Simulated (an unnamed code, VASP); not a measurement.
# One calculation of BN, two programs

```xyz
4
Lattice="2.5040 -0.0125 -0.0125 -1.2628 2.1748 -0.0046 -0.0333 -0.0333 6.6612" Properties=species:S:1:pos:R:3 pbc="T T T"
B    -0.0156    1.4374    1.6581
B     1.2234    0.6916    4.9860
N    -0.0322    1.4207    4.9887
N     1.2401    0.7083    1.6554
```

Change from the starting cell: equal xy, yz and zx shear strains of -1 %.

Alike in both runs: task single point; functional PBEsol; k mesh 11 × 11 × 4; occupations fermi-dirac, width 0.02 eV; no spin polarisation.

|  | VASP | unnamed code |
| --- | --- | --- |
| version | VASP 6.6.1 | unnamed code |
| potentials or method | VASP PAW PBE potentials, release 64 (B, N), cutoff 520 eV | all-electron LAPW, scalar-relativistic |

VASP gave:

```
gap on the k mesh at the Fermi level (eV)                     : 4.19
pressure (GPa)                                                : 0.8
traceless stress, the component that is largest in VASP (GPa) : 3.72
rms of the force components (eV/Å)                            : 0.076
```

**Question.** Estimate the unnamed code's values.

**Answer.** gap on the k mesh at the Fermi level (eV): 4.20; pressure (GPa): 0.4; traceless stress, the component that is largest in VASP (GPa): 3.71; rms of the force components (eV/Å): 0.075.

VASP's potentials were made for PBE, not for PBEsol. Atom by atom the forces differ by 0.001 eV/Å (rms over components). The unnamed code ran all-electron here, and VASP with PAW potentials.

Time and hardware:

- unnamed code: 71 s of wall time on 1 thread of an Arm Neoverse V2, started by `dft run input.yaml --threads 1 --pin off --max-ram 6144MiB --backend cpu --events-out ev --progress --plain --runs-dir out`.

Each run was timed once on a shared host, so it is rough. A time includes anything else that the run computed. The unnamed code was a development build.
